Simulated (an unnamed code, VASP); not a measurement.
# One calculation of AgO2, two programs

```xyz
12
Lattice="5.3696 -0.0004 -0.0010 -0.0001 5.3780 -0.0012 -0.0009 -0.0011 5.4057" Properties=species:S:1:pos:R:3 pbc="T T T"
Ag    2.6847    2.6886   -0.0012
Ag   -0.0004    2.6886    2.7023
Ag    0.0000    0.0000    0.0002
Ag    2.6845   -0.0006    2.7022
O     4.9668    0.4017    3.1029
O     0.4016    4.9748    2.3004
O     3.0864    3.0907    3.1030
O     2.2819    2.2857    2.3006
O     3.0872    4.9757    0.3996
O     2.2815    0.4011    5.0038
O     0.4014    3.0905    5.0040
O     4.9671    2.2861    0.3995
```

Change from the starting cell: cell x1, atoms moved at random (sigma 0.1 Å) and cell strained at random (1.5 %), then relaxed without symmetry.

Alike in both runs: functional PBE; k mesh 4 × 4 × 4; occupations gaussian, width 0.2 eV; no spin polarisation.

The unnamed code relaxed the structure, and its values are those at the end. VASP's run is a single point on that final structure, the one shown.

|  | VASP | unnamed code |
| --- | --- | --- |
| version | VASP 6.6.1 | unnamed code |
| potentials or method | VASP PAW PBE potentials, release 64 (Ag, O) | scalar-relativistic, plane waves, PAW |
| plane-wave cutoff (eV) | 520 | 420 |
| valence electrons in the cell | 92 | 124 |

```csv
,VASP,unnamed code,unnamed code less VASP
gap on the k mesh at the Fermi level (eV),none,none,-
pressure (GPa),0.3,0.1,-0.24
rms of the force components (eV/Å),0.138,0.001,-0.1375
```

A gap of «none» marks a metal or a gap that the smearing closes. One of these differences is far larger than is usual between the two programs; its cause wasn't traced. With one functional, cell and mesh, what is left measures potentials, basis and numerics. VASP's potentials hold 92 valence electrons a cell and the unnamed code's 124, so a difference there can come from the potentials and not from the codes.

Run times:

|  | unnamed code | VASP |
| --- | --- | --- |
| wall time | 149 s | not given |
| run on | 1 thread | 1 core |
| processor | Intel Xeon 6975P-C (Granite Rapids) | virtual AMD Turin |
| launch command | `dft run input.yaml --threads 1 --pin off --max-ram 2560MiB --backend cpu --events-out ev --progress --plain --runs-dir out` | `mpirun -np 1 vasp_std > vasp.out` |

Each time is that of a single run on a shared host, so it is rough. The unnamed code's time covers its whole relaxation, of 7 steps. The unnamed code was a development build.
